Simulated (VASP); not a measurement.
# MnS (F-43m) in VASP: a series of runs, part 3 of 3

VASP 6.6.1. Earlier steps stand in the parts before.

## (4) Vibrations by perturbation theory, LDA, collinear spin, ferromagnetic start

Contents of INCAR:

```
SYSTEM = MnS
PREC     = Accurate       ! precision mode
ENCUT    = 500            ! plane-wave cutoff, eV
EDIFF    = 1E-8           ! SCF threshold, eV
ISMEAR   = -1             ! smearing method
SIGMA    = 0.05           ! smearing width, eV
LREAL    = .False.        ! projectors in reciprocal space
LASPH    = .True.         ! aspherical terms in the spheres
NELM     = 200            ! most SCF steps
ALGO     = Normal         ! electronic algorithm
ISIF     = 2              ! what is computed and relaxed
LWAVE    = .False.        ! write WAVECAR
LCHARG   = .False.        ! write CHGCAR
ISPIN    = 2              ! spin polarisation
MAGMOM   = 4 0            ! initial moments
LORBIT   = 11             ! projections on sites
LMAXMIX  = 4              ! l up to which the mixer works
GGA      = CA             ! functional
NBANDS   = 20             ! bands
IBRION   = 8              ! ionic algorithm
NSW      = 1              ! ionic steps
GGA_COMPAT= .False.
```

Contents of KPOINTS:

```
Automatic mesh
0
Gamma
  7 7 7
  0 0 0
```

Contents of POSCAR:

```
MnS
1.0
    0.0000000000      2.4734634191      2.4734634191
    2.4734634191      0.0000000000      2.4734634191
    2.4734634191      2.4734634191      0.0000000000
Mn S
1 1
Direct
    0.0000000000      0.0000000000      0.0000000000
    0.7500000000      0.7500000000      0.7500000000
```

Potentials or basis: VASP PAW LDA potentials, release 64 (Mn_pv, S).

Command:

```bash
cat potpaw_LDA.64/Mn_pv/POTCAR potpaw_LDA.64/S/POTCAR > POTCAR
mpirun -np 1 vasp_std > vasp.out
```

OUTCAR:

```text
SYSTEM = MnS
   PREC = Accurate
   ENCUT = 500
   EDIFF = 1E-8
   ISMEAR = -1
   LREAL = .False.
   LASPH = .True.
   NELM = 200
   ISIF = 2
   ISPIN = 2
   LORBIT = 11
   GGA = CA
   IBRION = 8
   NSW = 1

 ion  position               nearest neighbor table
   1  0.000  0.000  0.000-   2 2.14   2 2.14   2 2.14   2 2.14
   2  0.750  0.750  0.750-   1 2.14   1 2.14   1 2.14   1 2.14

  LATTYP: Found a face centered cubic cell.
 ALAT       =     4.9469268382

  Lattice vectors:

 A1 = (   0.0000000000,   2.4734634191,   2.4734634191)
 A2 = (   2.4734634191,   0.0000000000,   2.4734634191)
 A3 = (   2.4734634191,   2.4734634191,   0.0000000000)

Analysis of symmetry for initial positions (statically):
=====================================================================
 Subroutine PRICEL returns:
 Original cell was already a primitive cell.

 Routine SETGRP: Setting up the symmetry group for a
 face centered cubic supercell.

[... 1170 lines left out ...]
  y     0.00000     0.00000     0.00000     0.00000     0.00000    13.23909
  z     0.00000     0.00000     0.00000    13.23909     0.00000     0.00000

 SECOND DERIVATIVES (NOT SYMMETRIZED)
 ------------------------------------
               1X          1Y          1Z          2X          2Y          2Z
  1X   -12.694038    0.000000    0.000000   12.694038    0.000000    0.000000
  1Y     0.000000  -12.694038    0.000000    0.000000   12.694038    0.000000
  1Z     0.000000    0.000000  -12.694038    0.000000    0.000000   12.694038
  2X    12.718579    0.000000    0.000000  -12.718579    0.000000    0.000000
  2Y     0.000000   12.718579    0.000000    0.000000  -12.718579    0.000000
  2Z     0.000000    0.000000   12.718579    0.000000    0.000000  -12.718579

 Eigenvectors and eigenvalues of the dynamical matrix
 ----------------------------------------------------

   1 f  =   12.385866 THz    77.822692 2PiTHz  413.148023 cm-1    51.223803 meV
             X         Y         Z           dx          dy          dz
      0.000000  0.000000  0.000000    -0.606719    0.000000    0.000000
      3.710195  3.710195  3.710195     0.794916    0.000000    0.000000
[... 21 lines left out ...]
   6 f/i=    0.005769 THz     0.036245 2PiTHz    0.192418 cm-1     0.023857 meV
             X         Y         Z           dx          dy          dz
      0.000000  0.000000  0.000000    -0.794916    0.000000    0.000000
      3.710195  3.710195  3.710195    -0.606719    0.000000    0.000000

--------------------------------------------------------------------------------------------------------

 ELASTIC MODULI CONTR FROM IONIC RELAXATION (kBar)
 Direction    XX          YY          ZZ          XY          YZ          ZX
 --------------------------------------------------------------------------------
 XX          -0.0000      0.0000     -0.0000      0.0000     -0.0000      0.0000
 YY           0.0000     -0.0000     -0.0000     -0.0000     -0.0000     -0.0000
 ZZ          -0.0000     -0.0000     -0.0000     -0.0000     -0.0000      0.0000
 XY           0.0000     -0.0000     -0.0000   -671.2144      0.0000      0.0000
 YZ          -0.0000     -0.0000     -0.0000      0.0000   -671.2144      0.0000
 ZX           0.0000     -0.0000      0.0000      0.0000      0.0000   -671.2144
 --------------------------------------------------------------------------------

 total charge

# of ion       s       p       d       tot
------------------------------------------
    1        0.353   6.311   5.390  12.054
    2        1.321   2.408   0.000   3.729
--------------------------------------------------
tot          1.674   8.719   5.390  15.783

 magnetization (x)

# of ion       s       p       d       tot
------------------------------------------
    1        0.005   0.002   0.152   0.158
    2       -0.000  -0.004   0.000  -0.004
--------------------------------------------------
tot          0.004  -0.002   0.152   0.154
```

stdout:

```text
POSCAR found type information on POSCAR MnS
 POSCAR found :  2 types and       2 ions
 scaLAPACK will be used
 LDA part: xc-table for (Slater(with rela. corr.)+CA(PZ))
 , standard interpolation
 POSCAR, INCAR and KPOINTS ok, starting setup
 FFT: planning ... GRIDC
 FFT: planning ... GRID_SOFT
 FFT: planning ... GRID
 WAVECAR not read
 entering main loop
 Linear response reoptimize wavefunctions to high precision
 Linear response DOF=           2
 Linear response progress:
 first order change of Fermi-energy   0.11131E-02
 force on displaced ion       1 direction 1 : -12.694  -0.000  -0.000
 Linear response progress:
 first order change of Fermi-energy  -0.42809E-03
 force on displaced ion       2 direction 1 : -12.719  -0.000  -0.000
 Linear response finished
```

Run time: 2.2 min. Hardware: 1 thread of Intel Xeon 6975P-C (Granite Rapids), shared host; peak memory 0.27 GiB.

Results:

| Quantity | Value |
| --- | --- |
| Net moment | 0.17 μB per cell |
| Site moments | Mn +0.16; S -0.00 μB |
| Valence electrons inside the program's atomic spheres | Mn 12.05; S 3.73 |
| Highest phonon frequency at Γ, LO-TO splitting left out | 413 cm⁻¹ |

Phonon frequencies in cm⁻¹ (negative: imaginary):
| q point | frequencies |
| --- | --- |
| (0.000, 0.000, 0.000) | 0 0 0 413 413 413 |

Caveat: the cell wasn't relaxed at this level first, which shifts response properties; the moment fell far below its start of 4 μB, so a state of higher moment may lie lower in energy.

## (5) Elastic constants, LDA, collinear spin, ferromagnetic start

Contents of INCAR:

```
  PREC = Accurate
  ENCUT = 600
  EDIFF = 1E-8
  ISMEAR = -1
  SIGMA = 0.05
  LREAL = False
  LASPH = True
  NELM = 150
  ALGO = Normal
  ISIF = 3
  LWAVE = False
  LCHARG = True
  ISPIN = 2
  MAGMOM = 4 0
  LORBIT = 11
  LMAXMIX = 4
  GGA = CA
  NBANDS = 20
  IBRION = 6
  NFREE = 2
  POTIM = 0.015
  NSW = 1
```

Contents of KPOINTS:

```
regular mesh
0
Gamma
  7 7 7
```

POSCAR is that of step 4.

Command:

```bash
cat potpaw_LDA.64/Mn_pv/POTCAR potpaw_LDA.64/S/POTCAR > POTCAR
mpirun -np 1 vasp_std > vasp.out
```

Wall time 13 min (1 thread of AMD EPYC 9R45 (Zen 5), shared host); peak memory 0.28 GiB.

The run converged. Its results:

| Quantity | Value |
| --- | --- |
| Net moment | 0.16 μB per cell |
| Site moments | Mn +0.16; S -0.00 μB |
| Valence electrons inside the program's atomic spheres | Mn 12.03; S 3.73 |
| Elastic constants C11, C12, C44 | 126, 133, 20 GPa |
| Voigt bulk modulus | 131 GPa |
| Highest phonon frequency at Γ, LO-TO splitting left out | 413 cm⁻¹ |

Phonon frequencies in cm⁻¹ (negative: imaginary):
```tsv
q point	frequencies
(0.000, 0.000, 0.000)	0 0 0 413 413 413
```

Elastic tensor in Voigt notation (GPa, in the Cartesian axes of the cell as first typed):
```
126 133 133   0   0   0
133 126 133   0   0   0
133 133 126   0   0   0
  0   0   0  20   0   0
  0   0   0   0  20   0
  0   0   0   0   0  20
```

Clamped-ion elastic tensor (GPa):
```
126 133 133   0   0   0
133 126 133   0   0   0
133 133 126   0   0   0
  0   0   0  99   0   0
  0   0   0   0  99   0
  0   0   0   0   0  99
```

Pressure term: the cell is under a tension of 6.7 GPa (a pressure of −6.7 GPa), the mean of the first three numbers on OUTCAR's first "in kB" line. VASP's IBRION = 6 tables leave the pressure out of the nine constants of the upper-left block (C11, C12, …, C33). This is a convention, and it matters only for a stressed cell: the moduli and the test of stability need the slopes of stress against strain, which include it. So 6.7 GPa was taken from those nine, and the others, such as C44, are unchanged. That makes C11 126 GPa in place of 133, and the Voigt bulk modulus 131 GPa in place of 137.

Caveat: the cell is under stress, which shifts elastic constants; the elastic tensor has a negative eigenvalue, so either the cell is unstable as it stands or the mesh is too thin; the moment fell far below its start of 4 μB, so a state of higher moment may lie lower in energy.

## (6) Summary

| task | level | potentials or basis | U | cell | k mesh | cutoff (eV) | ions in elastic constants | gap on the mesh (eV) | pressure (GPa) | moment (μB) | relaxed volume (Å³/atom) |
| --- | --- | --- | --- | --- | --- | --- | --- | --- | --- | --- | --- |
| relaxation of cell and atoms | PBE+U | VASP PAW PBE potentials, release 64 (Mn_pv, S) | Mn d U = 1.0 eV | relaxed | 9 × 9 × 9 | 600 | - | none | 0.0 | 0.10 | 15.57 |
| relaxation of cell and atoms | r2SCAN+U | VASP PAW PBE potentials, release 64 (Mn_pv, S) | Mn d U = 1.0 eV | relaxed | 9 × 9 × 9 | 600 | - | 1.17 | 0.0 | 5.00 | 22.74 |
| vibrations by perturbation theory | LDA | VASP PAW LDA potentials, release 64 (Mn_pv, S) | - | as given | 7 × 7 × 7 | 500 | - | - | - | 0.17 | - |
| elastic constants | LDA | VASP PAW LDA potentials, release 64 (Mn_pv, S) | - | as given | 7 × 7 × 7 | 600 | relaxed | - | - | 0.16 | - |

Alike in all rows: spin collinear, ferromagnetic start; smearing fermi-dirac 0.05 eV.

Caveats: the moment fell far below its start of 4 μB, so a state of higher moment may lie lower in energy (some runs); the electronic state changed during the relaxation (some runs); the volume moved by over 15 % at a fixed basis, so the end points are rough (some runs); the PAW data sets were made with another functional, which shifts forces and pressure a little (some runs); a cell with one magnetic atom can't hold antiferromagnetic order, which such compounds often take (some runs); the cell wasn't relaxed at this level first, which shifts response properties (some runs); the cell is under stress, which shifts elastic constants (some runs).

Absolute energies hang on the potentials; compare differences alone.
